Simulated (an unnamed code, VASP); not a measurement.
**FePt3: VASP beside the unnamed code**

```xyz
4
Lattice="4.4366 0.0000 0.0000 -2.2183 3.8422 0.0000 0.0000 0.0000 4.4714" Properties=species:S:1:pos:R:3 pbc="T T T"
Fe    0.0000    0.0000    0.0000
Pt    0.0000    0.0000    2.2357
Pt    0.0000    2.5615    0.0000
Pt    2.2183    1.2807    0.0000
```

Alike in both runs: task relaxation of cell and atoms; functional PBE; k mesh 12 × 12 × 10; occupations gaussian, width 0.1 eV; no spin polarisation.

|  | VASP | unnamed code |
| --- | --- | --- |
| version | VASP 6.6.1 | unnamed code |
| potentials or method | VASP PAW PBE potentials, release 64 (Fe, Pt) | scalar-relativistic, plane waves, PAW |
| plane-wave cutoff (eV) | 600 | 420 |
| valence electrons in the cell | 38 | 70 |

```csv
,VASP,unnamed code,unnamed code less VASP
"gap on the k mesh at the Fermi level, each at its own relaxed structure (eV)",none,none,-
relaxed volume (Å³/atom),19.04,19.10,+0.057
relaxed length of the cell vector where the two differ most in proportion (Å),4.464,4.471,+0.0076
```

A gap of «none» marks a metal or a gap that the smearing closes. VASP's potentials hold 38 valence electrons a cell and the unnamed code's 70, so a difference there can come from the potentials and not from the codes.

Neither program's run includes spin-orbit coupling.

Time and hardware:

|  | VASP | unnamed code |
| --- | --- | --- |
| wall time | not given | 35 s |
| run on | 1 core | 1 thread |
| processor | Intel Xeon 6975P-C (Granite Rapids) | Intel Xeon 6975P-C (Granite Rapids) |
| launch command | `mpirun -np 1 vasp_std > vasp.out` | `dft run input.yaml --threads 1 --pin off --max-ram 2560MiB --backend cpu --events-out ev --progress --plain --runs-dir out` |

Each run was timed once on a shared host, so it is rough. The unnamed code's time covers its whole relaxation, of 4 steps. The unnamed code was a development build. These times show the scale of the cost.
